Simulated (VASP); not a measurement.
Runs of VASP 6.6.1 on InSe. The structure is that of space group R3m (No. 160), or close to it. The cells are those of the table. 

```tsv
level	cell	k mesh	smearing	gap on the mesh (eV)	pressure (GPa)	largest force (eV/Å)
PBE	a = 8.750 Å, angles 26.4°, 4 atoms	8 × 8 × 8	gaussian 0.013 eV	0.43	2.8	0.38
PBE	a = 8.750 Å, angles 26.4°, 4 atoms	8 × 8 × 8	gaussian 0.022 eV	0.43	2.8	0.38
PBE	a = 8.750 Å, angles 26.4°, 4 atoms	8 × 8 × 8	gaussian 0.02 eV	0.43	2.8	0.38
PBE	a = 8.750 Å, angles 26.4°, 4 atoms	6 × 6 × 6	fermi-dirac 0.05 eV	0.43	2.8	0.38
r2SCAN	a = 8.692 Å, angles 26.4°, 4 atoms	8 × 8 × 8	fermi-dirac 0.05 eV	(a)	2.3	0.33
```

Alike in all rows: task single point; potentials or basis VASP PAW PBE potentials, release 64 (In_d, Se); no spin polarisation; cutoff (eV) 520.

**Question.** Fill in the values left out.

**Answer.** (a) 0.92.

Caveats: spin-orbit coupling is left out, which moves the levels of the heavy elements; the PAW data sets were made with another functional, which shifts forces and pressure a little (at least some runs).

A k mesh can miss the band edges, and the runs leave out spin-orbit coupling on In, Se.

Wall times with 4 atoms in the input: PBE single point (4 runs), 4.9 to 12 min each; r2SCAN single point, 39 min. They ran on one MPI rank of AMD EPYC 9R45 (Zen 5) or Intel Xeon 6975P-C (Granite Rapids). Launch command: `mpirun -np 1 vasp_std > vasp.out`. This isn't a like-for-like benchmark. The hosts were shared, so the times are rough.
